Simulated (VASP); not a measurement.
Runs of VASP 6.6.1 on ZnSe. It takes space group F-43m (No. 216, cubic). The conventional cell has a = 5.665 Å, b = 5.665 Å, c = 5.665 Å, α = 90.00°, β = 90.00°, γ = 90.00°. Zn (site symmetry -43m) has 4 Se at 2.45 Å within 3.2 Å. Se (site symmetry -43m) has 4 Zn at 2.45 Å within 3.2 Å. 

| level | potentials or basis | k mesh | cutoff (eV) | grid for exact exchange (PRECFOCK) | share of exact exchange | screening parameter | gap on the mesh (eV) | pressure (GPa) |
| --- | --- | --- | --- | --- | --- | --- | --- | --- |
| PBE | VASP PAW PBE potentials, release 64 (Zn, Se) | 6 × 6 × 6 | 500 | - | - | - | 1.29 | 2.5 |
| HSE06 | VASP PAW PBE potentials, release 64 (Zn, Se) | 4 × 4 × 4 | 400 | Normal | 0.25 | 0.2079 1/Å | (b) | 1.3 |
| LDA | VASP PAW LDA potentials, release 64 (Zn, Se) | 4 × 4 × 4 | 500 | - | - | - | 1.05 | -2.7 |
| r2SCAN | VASP PAW PBE potentials, release 64 (Zn, Se) | 4 × 4 × 4 | 550 | - | - | - | 1.86 | (a) |
| PBE | VASP PAW PBE potentials, release 64 (Zn, Se) | 8 × 8 × 8 | 500 | - | - | - | 1.30 | 2.4 |

Alike in all rows: task single point; no spin polarisation; cell as given; smearing gaussian 0.01 eV.

Problem. Fill in the values left out.

Solution. (a) 0.4; (b) 2.43.

Caveats: some runs use coarse meshes; the PAW data sets were made with another functional, which shifts forces and pressure a little (at least some runs).

A k mesh can miss the band edges, and the runs leave out spin-orbit coupling on Se.

Wall-clock times with 2 atoms in the input: LDA single point, 7.4 s; PBE single point (2 runs), 22 to 24 s each; r2SCAN single point, 44 s; HSE06 single point, 5.2 min. They ran on one MPI rank of Intel Xeon (Emerald Rapids) or Intel Xeon 8481C. Launch command: `mpirun -np 1 vasp_std > vasp.out`. Each time covers all that its run computed. The hosts were shared with other jobs, which can slow a run.
